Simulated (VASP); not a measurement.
# Si16C15 (a cell with a defect) in VASP: single point with PBE

Aim: the single point of Si16C15 (a cell with a defect) with PBE.

Program: VASP 6.6.1. These are calculated values, not measurements. Logs are shortened: lines on timing, memory, paths and dates and some standing lists are left out, and cuts for length are marked.

## Step 1: The cell of the first run

The cell holds a defect, 31 atoms: a = 7.586 Å, b = 7.586 Å, c = 7.586 Å, α = 109.47°, β = 109.47°, γ = 109.47°.

## Step 2: Single point, PBE

Input file INCAR:

```
PREC = Accurate
ENCUT = 520
EDIFF = 1E-6
ISMEAR = -1
SIGMA = 0.01
LREAL = Auto
LASPH = True
NELM = 120
ALGO = Normal
ISIF = 2
LWAVE = False
LCHARG = True
GGA = PE
LELF = True
LVHAR = True
NBANDS = 83
NELECT = 122.0
GGA_COMPAT = False
```

Input file KPOINTS:

```
Automatic mesh
0
Gamma
  1 1 1
```

Input file POSCAR:

```
Si16C15
1.0
   -4.3797050000      4.3797050000     -4.3797050000
    4.3797050000      4.3797050000      4.3797050000
    4.3797050000     -4.3797050000     -4.3797050000
Si C
16 15
Direct
    0.0196166180      0.0029486004      0.7588027047
   -0.0063169780      0.2506235009      0.5065109408
   -0.0062151446      0.5060379637      0.2512364417
    0.0200925633      0.7589663002      0.0038813116
    0.2509659897      0.0009217516      0.4869958136
    0.2509648481      0.2891595439      0.2898445215
    0.2509661039      0.4863305862      0.0014274934
    0.2509666747      0.7427903249      0.7434504150
    0.4818386170     -0.0101592459      0.2347542814
    0.4823161606      0.2342985429     -0.0098476952
    0.5082480441      0.5079063544      0.7637931094
    0.5081464391      0.7632185273      0.5084174619
    0.7405699699     -0.0022547181     -0.0016243103
    0.7509767210      0.2510650832      0.7516148919
    0.7613645211      0.5081435850      0.5087737644
    0.7509548018      0.7510549226      0.2516035897
    0.2509657614      0.0868137238      0.0880736260
   -0.0039242369      0.2397226526      0.7561989906
   -0.0028495070      0.4969326701      0.4974884153
   -0.0038924996      0.7556323999      0.2403990680
    0.2509663322     -0.0146108014      0.7265232476
    0.2509654189      0.2607021477      0.5177460582
    0.2509654189      0.5169288799      0.2611480682
    0.2509662180      0.7256413389     -0.0141281205
    0.5058243649      0.0104904326      0.4952574431
    0.5058562163      0.4946129933      0.0110886464
    0.5047814864      0.7507478243      0.7513035695
    0.7482429753      0.0037455719      0.2482623830
    0.7483363606      0.2477727381      0.0043831719
    0.7536883192      0.5064677872      0.7509848266
    0.7535955047      0.7504021390      0.5070124586
```

Potentials or basis: VASP PAW PBE potentials, release 64 (Si, C).

Launch:

```bash
cat potpaw_PBE.64/Si/POTCAR potpaw_PBE.64/C/POTCAR > POTCAR
mpirun -np 1 vasp_gam > vasp.out
```

OUTCAR:

```text
PREC = Accurate
   ENCUT = 520
   EDIFF = 1E-6
   ISMEAR = -1
   LREAL = Auto
   LASPH = True
   NELM = 120
   ISIF = 2
   GGA = PE
   NELECT = 122.0

 ion  position               nearest neighbor table
   1  0.020  0.003  0.759-  18 1.87  21 1.89  31 1.95  17 2.24  10 2.87   7 3.00   4 3.03   8 3.05
                            15 3.07   2 3.10   5 3.12  16 3.14
   2  0.994  0.251  0.507-  19 1.88  22 1.90  28 1.90  18 1.92   6 2.95  14 3.02  15 3.04   8 3.05
                             7 3.07  16 3.10   1 3.10   5 3.14  13 3.15
   3  0.994  0.506  0.251-  19 1.88  23 1.90  29 1.90  20 1.92   6 2.95  16 3.02  15 3.04   8 3.05
                             5 3.07  14 3.10   4 3.10   7 3.14  13 3.15
   4  0.020  0.759  0.004-  20 1.87  24 1.89  30 1.95  17 2.23   9 2.86   5 2.99   1 3.03   8 3.05
                            15 3.07   3 3.10   7 3.12  14 3.15
   5  0.251  0.001  0.487-  21 1.86  20 1.89  25 1.89  22 1.91   9 2.99   4 2.99   6 3.03  12 3.07
                             3 3.07  14 3.10  16 3.10   1 3.12  10 3.12  11 3.14   2 3.14
   6  0.251  0.289  0.290-  17 1.77  23 1.81  22 1.81   2 2.95  11 2.95   3 2.95  12 2.95   5 3.03
                             7 3.03
   7  0.251  0.486  0.001-  24 1.86  26 1.89  18 1.89  23 1.91   1 3.00  10 3.00   6 3.03  11 3.07
                             2 3.07  16 3.10  14 3.10   4 3.12   9 3.12  12 3.14   3 3.14
   8  0.251  0.743  0.743-  27 1.89  19 1.89  24 1.89  21 1.89  15 3.03  13 3.03   9 3.05   4 3.05
                            10 3.05   1 3.05  11 3.05   2 3.05  12 3.05   3 3.05
   9  0.482  0.990  0.235-  25 1.87  24 1.89  28 1.95  17 2.23   4 2.86   5 2.99  10 3.03   8 3.05
                            13 3.07  12 3.10   7 3.12  16 3.15
  10  0.482  0.234  0.990-  26 1.87  21 1.89  29 1.95  17 2.24   1 2.87   7 3.00   9 3.03   8 3.05
                            13 3.07  11 3.10   5 3.12  14 3.14
  11  0.508  0.508  0.764-  27 1.88  22 1.90  30 1.90  26 1.92   6 2.95  16 3.02  13 3.04   8 3.05
                             7 3.07  14 3.10  10 3.10   5 3.14  15 3.15
  12  0.508  0.763  0.508-  27 1.88  23 1.90  31 1.90  25 1.92   6 2.95  14 3.02  13 3.04   8 3.05
                             5 3.07  16 3.10   9 3.10   7 3.14  15 3.15
  13  0.741  0.998  0.998-  27 1.85  28 1.86  29 1.86   8 3.03  11 3.04  12 3.04  10 3.07   9 3.07
                            16 3.10  14 3.10   2 3.15   3 3.15
  14  0.751  0.251  0.752-  18 1.88  25 1.88  30 1.93  29 1.93   2 3.02  12 3.02  11 3.10   3 3.10
                            15 3.10  13 3.10   7 3.10   5 3.10  10 3.14   4 3.15
  15  0.761  0.508  0.509-  19 1.85  30 1.86  31 1.86   8 3.03   2 3.04   3 3.04   1 3.07   4 3.07
                            14 3.10  16 3.10  11 3.15  12 3.15
  16  0.751  0.751  0.252-  26 1.88  20 1.88  28 1.93  31 1.93  11 3.02   3 3.02   2 3.10  12 3.10
                            13 3.10  15 3.10   7 3.10   5 3.10   1 3.14   9 3.15
  17  0.251  0.087  0.088-   6 1.77   9 2.23   4 2.23   1 2.24  10 2.24
  18  0.996  0.240  0.756-   1 1.87  14 1.88   7 1.89   2 1.92
  19  0.997  0.497  0.497-  15 1.85   2 1.88   3 1.88   8 1.89
  20  0.996  0.756  0.240-   4 1.87  16 1.88   5 1.89   3 1.92
  21  0.251  0.985  0.727-   5 1.86   8 1.89   1 1.89  10 1.89
  22  0.251  0.261  0.518-   6 1.81   2 1.90  11 1.90   5 1.91
  23  0.251  0.517  0.261-   6 1.81   3 1.90  12 1.90   7 1.91
  24  0.251  0.726  0.986-   7 1.86   8 1.89   9 1.89   4 1.89
  25  0.506  0.010  0.495-   9 1.87  14 1.88   5 1.89  12 1.92
[... 200 lines left out ...]
  Fermi-wavevector in a.u.,A,eV,Ry     =   1.167876  2.206965 18.557441  1.363933
  Thomas-Fermi vector in A             =   2.304370
   LORBIT       =      0    0 simple, 1 ext, 2 COOP (PROOUT), +10 PAW based schemes
   GGA     = PE    functional components
   LHFCALC =     F    Hartree Fock is set to
   AEXX    =    0.0000 exact exchange contribution
   IVDW    =     0    specifies the selected vdW correction
   LEPSILON=     F    determine dielectric tensor
   LRPA    =     F    only Hartree local field effects (RPA)
 non-spin polarized calculation
  energy-cutoff  :      520.00
  volume of cell :      336.04
 maximum number of plane-waves:      4475
   NGX = 29   NGY = 29   NGZ = 29

 number of electron     122.0000001 magnetization

 Free energy of the ion-electron system (eV)
  ---------------------------------------------------
  ext. energy  EPLUGINS =         0.00000000
  ---------------------------------------------------
  free energy    TOTEN  =      -239.61261762 eV

  energy without entropy =     -239.61261762  energy(sigma->0) =     -239.61261762

 E-fermi :   8.2248     XC(G=0): -11.1285

 val. band max:        7.9736110273   @ k =   0.0000   0.0000   0.0000
 cond. band min:       8.8889795005   @ k =   0.0000   0.0000   0.0000
 fundamental gap:      0.9153684731
 Fermi energy:         8.2248104199

 k-point     1 :       0.0000    0.0000    0.0000
  band No.  band energies     occupation
      1      -7.3968      2.00000
      2      -4.8946      2.00000
      3      -4.7690      2.00000
      4      -4.6311      2.00000
      5      -4.5813      2.00000
      6      -4.5670      2.00000
[... 65 lines left out ...]
     72      12.5512      0.00000
     73      12.9821      0.00000
 [bands above 73 left out]

------------------------ aborting loop because EDIFF is reached ----------------------------------------

  FORCE on cell =-STRESS in cart. coord.  units (eV):
  Direction    XX          YY          ZZ          XY          YZ          ZX
  --------------------------------------------------------------------------------------
  -------------------------------------------------------------------------------------
  Total       -3.8883505    -29.4321842    -29.4321842     -0.0158266     -2.1575021     -0.0158265
  in kB      -18.5387914   -140.3261165   -140.3261165     -0.0754575    -10.2864909     -0.0754575
  external PRESSURE =     -99.7303414 kB  Pullay stress =       0.0000000 kB

 VOLUME and BASIS-vectors are now :
 -----------------------------------------------------------------------------
  energy-cutoff  :      520.00
  volume of cell :      336.04
      direct lattice vectors                 reciprocal lattice vectors
    -4.379705000  4.379705000 -4.379705000     0.000000000  0.114162940 -0.114162940
     4.379705000  4.379705000  4.379705000     0.114162940  0.114162940  0.000000000
     4.379705000 -4.379705000 -4.379705000     0.114162940  0.000000000 -0.114162940

 POSITION                                       TOTAL-FORCE (eV/Angst)
 -----------------------------------------------------------------------------------
      3.25033     -3.22450     -3.39633        -0.000615     -0.001619      0.006765
     -1.03601      3.23133     -5.47275        -0.000571     -0.002871      0.001886
     -1.03585      5.46844     -3.23653        -0.003657     -0.007713      0.005387
      3.25305      3.39505      3.21905        -0.013659     -0.028469      0.001930
      1.03778     -1.02970     -3.22802        -0.006571      0.004157      0.004157
      1.43672      1.09615     -1.10215        -0.026046     -0.000116     -0.000116
[... 23 lines left out ...]
      2.20634      2.23002     -4.37185         0.012265     -0.011821     -0.003239
      2.20658      4.36650     -2.23455         0.000684     -0.003434      0.016753
 -----------------------------------------------------------------------------------
    total drift:                               -0.006018     -0.009622     -0.004274

  FREE ENERGIE OF THE ION-ELECTRON SYSTEM (eV)
  ---------------------------------------------------
  free  energy   TOTEN  =      -239.6126176184 eV

  energy  without entropy=     -239.6126176184  energy(sigma->0) =     -239.61261762
```

It took 82 s on 1 thread of Intel Xeon 8481C, shared host; peak memory 0.38 GiB.

Results:

| Item | Value |
| --- | --- |
| Free energy | -239.6126 eV |
| Largest force | 0.032 eV/Å |

Forces on the atoms (eV/Å):
```
Si  -0.001 -0.002  0.007
Si  -0.001 -0.003  0.002
Si  -0.004 -0.008  0.005
Si  -0.014 -0.028  0.002
Si  -0.007  0.004  0.004
Si  -0.026  0.000  0.000
Si  -0.010 -0.006 -0.006
Si  -0.006  0.002  0.002
Si  -0.014  0.002 -0.028
Si  -0.001  0.007 -0.002
Si  -0.001  0.002 -0.003
Si  -0.004  0.005 -0.008
Si  -0.003  0.005  0.004
Si  -0.001 -0.001  0.001
Si  -0.003  0.004  0.005
Si  -0.001  0.001 -0.001
C   -0.004  0.009  0.009
C    0.005 -0.006  0.005
C    0.007  0.010 -0.010
C    0.008  0.000  0.008
C    0.010 -0.005 -0.005
C   -0.006 -0.001 -0.001
C    0.005 -0.001 -0.001
C    0.023  0.009  0.009
C    0.008  0.008  0.000
C    0.005  0.005 -0.006
C    0.007 -0.010  0.010
C    0.012 -0.003 -0.012
C    0.001  0.017 -0.003
C    0.012 -0.012 -0.003
C    0.001 -0.003  0.017
```

Levels at points of the mesh, in eV from the Fermi level:
```csv
k point,band 57,band 58,band 59,band 60,band 61,band 62,band 63,band 64,band 65,band 66
"(0.00, 0.00, 0.00)",-1.42,-0.95,-0.80,-0.79,-0.25,0.66,1.14,1.63,1.83,2.11
```

Caveat: the k points lie up to 1.01 Å⁻¹ apart, too coarse for converged energies, forces and pressures; the cell carries a net charge on a neutralising background, which shifts energy and pressure; the cell is charged against a uniform background, so pressure and absolute levels hang on convention.
